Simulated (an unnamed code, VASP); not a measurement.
## One calculation of NaCl, two programs

```
CELL_PARAMETERS angstrom
5.44180 0.00000 0.00000
-2.72090 4.71274 0.00000
0.00000 0.00000 4.99571
ATOMIC_POSITIONS crystal
Na 0.00000 0.00000 0.50000
Cl 0.00000 0.00000 0.00000
```

Alike in both runs: task relaxation of cell and atoms; functional PBE; k mesh 6 × 6 × 6; occupations gaussian, width 0.02 eV; no spin polarisation.

|  | VASP | unnamed code |
| --- | --- | --- |
| version | VASP 6.6.1 | unnamed code |
| potentials or method | VASP PAW PBE potentials, release 64 (Na_pv, Cl), cutoff 600 eV | scalar-relativistic, plane waves, PAW |
| valence electrons in the cell | 14 | 16 |

|  | VASP | unnamed code | unnamed code less VASP |
| --- | --- | --- | --- |
| gap on the k mesh at the Fermi level, each at its own relaxed structure (eV) | 4.28 | 4.38 | +0.094 |
| relaxed volume (Å³/atom) | 89.85 | 99.33 | +9.478 |
| relaxed cell length with the largest relative difference (Å) | 6.431 | 6.759 | +0.3273 |

One of these differences is far larger than is usual between the two programs; its cause wasn't traced. VASP's potentials hold 14 valence electrons a cell and the unnamed code's 16, so a difference there can come from the potentials and not from the codes. The unnamed code's warnings: xc potential rough in thin density.

Noted on VASP's run: the volume moved by over 15 %.

Time and hardware:

|  | VASP | unnamed code |
| --- | --- | --- |
| wall time | not given | 24 s |
| run on | 1 core | 1 thread |
| processor | Intel Xeon 6975P-C (Granite Rapids) | Intel Xeon Platinum 8488C (Sapphire Rapids) |
| launch command | `mpirun -np 1 vasp_std > vasp.out` | `dft run input.yaml --threads 1 --pin off --max-ram 2048MiB --backend cpu --events-out ev --progress --plain --runs-dir out` |

Each run was timed once on a host shared with other jobs, which can slow it. The unnamed code's time covers its whole relaxation, of 11 steps. The unnamed code was a development build. These times show the scale of the cost.
